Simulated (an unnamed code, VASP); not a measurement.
## Two plane-wave programs on BN

```
B N
1.0
    -2.54397    0.00000    0.00000
    -1.27198   -2.20314    0.00000
    -0.25440    0.00000   12.62323
B N
6 6
Direct
  0.64376 0.66667 0.22912
  0.61042 0.66667 0.56245
  0.57709 0.66667 0.89578
  0.32709 0.33333 0.06245
  0.29376 0.33333 0.39578
  0.26042 0.33333 0.72912
  0.65624 0.66667 0.10425
  0.62291 0.66667 0.43758
  0.58957 0.66667 0.77092
  0.23957 0.33333 0.93758
  0.30624 0.33333 0.27092
  0.27291 0.33333 0.60425
```

Alike in both runs: task single point; functional r2SCAN; k mesh 10 × 10 × 2; occupations gaussian, width 0.05 eV; no spin polarisation.

|  | VASP | unnamed code |
| --- | --- | --- |
| version | VASP 6.6.1 | unnamed code |
| potentials or method | VASP PAW PBE potentials, release 64 (B, N) | scalar-relativistic, plane waves, PAW |
| plane-wave cutoff (eV) | 520 | 500 |
| valence electrons in the cell | 48 | 48 |

The unnamed code gave:

* gap on the k mesh at the Fermi level (eV): 5.83
* least direct gap on the mesh (eV): 8.75
* pressure (GPa): 0.0
* traceless stress, the component that is largest in VASP (GPa): 6.72
* rms of the force components (eV/Å): 0.324

Estimate VASP's values.

gap on the k mesh at the Fermi level (eV): 5.80; least direct gap on the mesh (eV): 8.74; pressure (GPa): 1.1; traceless stress, the component that is largest in VASP (GPa): 6.71; rms of the force components (eV/Å): 0.322.

VASP's potentials were made for PBE, not for r2SCAN. Atom by atom the forces differ by 0.003 eV/Å (rms over components). With one functional, cell and mesh, what is left measures potentials, basis and numerics.

Run times:

- unnamed code: 11 s of wall time on 2 threads of an Intel Xeon 6975P-C (Granite Rapids), started by `dft run input.yaml --threads 2 --pin off --max-ram 5120MiB --backend cpu --events-out ev --progress --plain --runs-dir out`.

Each run was timed once on a host shared with other jobs, which can slow it. A time includes anything else that the run computed. The unnamed code was a development build.
